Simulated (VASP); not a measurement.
Wanted: the native input for a VASP 6.6.1 run.

```
Task                   : single point
Functional             : PBE
Dispersion             : D3(BJ)
Potentials or basis    : VASP PAW PBE potentials, release 64 (Ga_d, N)
Cutoff                 : 520 eV
k mesh                 : 12 × 12 × 1
Occupations            : gaussian, width 0.04 eV
Spin                   : no spin polarisation
Dipole correction      : yes
Further INCAR settings : ALGO = Normal; EDIFF = 1e-06; NBANDS = 16; NELMDL = -8
```

The structure of GaN lies in POSCAR:

```
GaN
1.0
    3.3117447945      0.0000000000      0.0000000000
   -1.6558723973      2.8680551229      0.0000000000
    0.0000000000      0.0000000000     21.3200000000
Ga N
1 1
Direct
    0.3333333333      0.6666666667      0.6405911379
    0.0000000000      0.0000000000      0.6426131318
```

These files were run (other wordings do the same):

INCAR

```
SYSTEM = GaN
ALGO = Normal ; DIPOL = 0.5 0.5 0.642
EDIFF = 1E-6 ; ENCUT = 520
GGA = PE ; GGA_COMPAT = .FALSE.
IDIPOL = 3 ; ISIF = 2
ISMEAR = 0 ; IVDW = 12
LASPH = .TRUE. ; LCHARG = .FALSE.
LDIPOL = .TRUE. ; LREAL = .FALSE.
LWAVE = .FALSE. ; NBANDS = 16
NELM = 120 ; NELMDL = -8
PREC = Accurate ; SIGMA = 0.04
```

KPOINTS

```
k-points
0
G
  12 12 1
  0 0 0
```

Potentials or basis: VASP PAW PBE potentials, release 64 (Ga_d, N).

Command:

```bash
$ cat potpaw_PBE.64/Ga_d/POTCAR potpaw_PBE.64/N/POTCAR > POTCAR
$ mpirun -np 1 vasp_std > vasp.out
```

Results of the run:

```json
{
 "Largest force": "0.164 eV/Å",
 "Band gap on the k mesh": "1.57 eV (least direct gap 2.08 eV)",
 "Dispersion energy per atom": "-0.083 eV"
}
```

It took 2.2 min on 1 thread of AMD EPYC (Zen 3), with other jobs on the host, peak memory 0.34 GiB.
